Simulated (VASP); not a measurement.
Write the native input for VASP 6.6.1 that does the following.

| Property | Result |
| --- | --- |
| Task | single point |
| Functional | LDA |
| Potentials or basis | VASP PAW LDA potentials, release 64 (Ta_pv, N) |
| Cutoff | 520 eV |
| k mesh | 18 × 18 × 8 |
| Occupations | fermi-dirac, width 0.15 eV |
| Spin | no spin polarisation |
| Dipole correction | no |
| Further INCAR settings | ALGO = Normal; EDIFF = 1e-06; NBANDS = 24 |

The structure of TaN lies in POSCAR:

```
TaN
1.0
    2.8604882294      0.0000000000      0.0000000000
   -1.4302441147      2.4772554738      0.0000000000
    0.0000000000      0.0000000000      5.7943207800
Ta N
2 2
Direct
    0.0000000000      0.0000000000      0.0000000000
    0.0000000000      0.0000000000      0.5000000000
    0.3333333333      0.6666666667      0.2500000000
    0.6666666667      0.3333333333      0.7500000000
```

The input as run:

INCAR

```
  PREC = Accurate
  ENCUT = 520
  EDIFF = 1E-6
  ISMEAR = -1
  SIGMA = 0.15
  LREAL = F
  LASPH = T
  NELM = 60
  ALGO = Normal
  ISIF = 2
  LWAVE = F
  LCHARG = F
  GGA = CA
  NBANDS = 24
```

KPOINTS

```
regular mesh
0
Gamma
  18 18 8
```

Potentials or basis: VASP PAW LDA potentials, release 64 (Ta_pv, N).

Command:

```sh
$ cat potpaw_LDA.64/Ta_pv/POTCAR potpaw_LDA.64/N/POTCAR > POTCAR
$ mpirun -np 1 vasp_std > vasp.out
```

It gave:

| Item | Value |
| --- | --- |
| Pressure | 7.1 GPa |
| Band gap on the k mesh | zero (bands 16 and 17 overlap by 1.06 eV) |

Caveat: the cell stands under pressure; spin-orbit coupling is left out, which moves the levels of the heavy elements.

Run time: 6.3 min on 1 thread of AMD EPYC 7R43 64-Core Processor (Zen 3) (shared host), peak memory 0.23 GiB.
